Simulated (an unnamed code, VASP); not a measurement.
**KF in VASP and in the unnamed code**

INCAR

```
  PREC = Accurate
  ENCUT = 520
  EDIFF = 1E-6
  ISMEAR = 0
  SIGMA = 0.05
  LREAL = F
  LASPH = T
  NELM = 60
  ALGO = Normal
  ISIF = 2
  LWAVE = F
  LCHARG = F
  GGA = PE
  NBANDS = 15
```

Contents of KPOINTS:

```
regular mesh
0
Gamma
  8 8 8
```

File POSCAR:

```
KF
1.0
   -0.1140260218      2.6402257129      2.6402257129
    2.6402257129     -0.1140260218      2.6402257129
    2.6402257129      2.6402257129     -0.1140260218
K F
1 1
Direct
    0.0000000000      0.0000000000      0.0000000000
    0.5000000000      0.5000000000      0.5000000000
```

Input for the unnamed code:

```yaml
crystal:
  lattice:
    - [-0.1140260218, 2.6402257129, 2.6402257129]
    - [2.6402257129, -0.1140260218, 2.6402257129]
    - [2.6402257129, 2.6402257129, -0.1140260218]
  atoms:
    - { symbol: K, position: [0.0, 0.0, 0.0] }
    - { symbol: F, position: [0.5, 0.5, 0.5] }
basis:
  ecutwfc: 520.0
kpoints:
  mp_grid: { grid: [8, 8, 8] }
hamiltonian:
  xc: pbe
scf:
  occupations: { method: gaussian, width: 0.05 }
output:
  forces: true
  stress: true
  eigenvalues: true
```

Alike in both runs: task single point; functional PBE; k mesh 8 × 8 × 8; occupations gaussian, width 0.05 eV; no spin polarisation.

|  | VASP | unnamed code |
| --- | --- | --- |
| version | VASP 6.6.1 | unnamed code |
| potentials or method | VASP PAW PBE potentials, release 64 (K_sv, F) | scalar-relativistic, plane waves, PAW |
| plane-wave cutoff (eV) | 520 | 520 |
| valence electrons in the cell | 16 | 16 |

The unnamed code gave:

| Quantity | Value |
| --- | --- |
| gap on the k mesh at the Fermi level (eV) | 5.99 |
| least direct gap on the mesh (eV) | 5.99 |
| pressure (GPa) | 0.4 |
| traceless stress, the component that is largest in VASP (GPa) | 0.50 |

Which values does VASP return?

gap on the k mesh at the Fermi level (eV): 5.97; least direct gap on the mesh (eV): 5.97; pressure (GPa): 0.4; traceless stress, the component that is largest in VASP (GPa): 0.50.

Time and hardware:

- unnamed code: 1.1 s of wall time on 1 thread of an Intel Xeon 6975P-C (Granite Rapids), started by `dft run input.yaml --threads 1 --pin off --max-ram 2048MiB --backend cpu --events-out ev --progress --plain --runs-dir out`.

Each run was timed once on a host shared with other jobs, which can slow it. A time includes anything else that the run computed. The unnamed code was a development build.
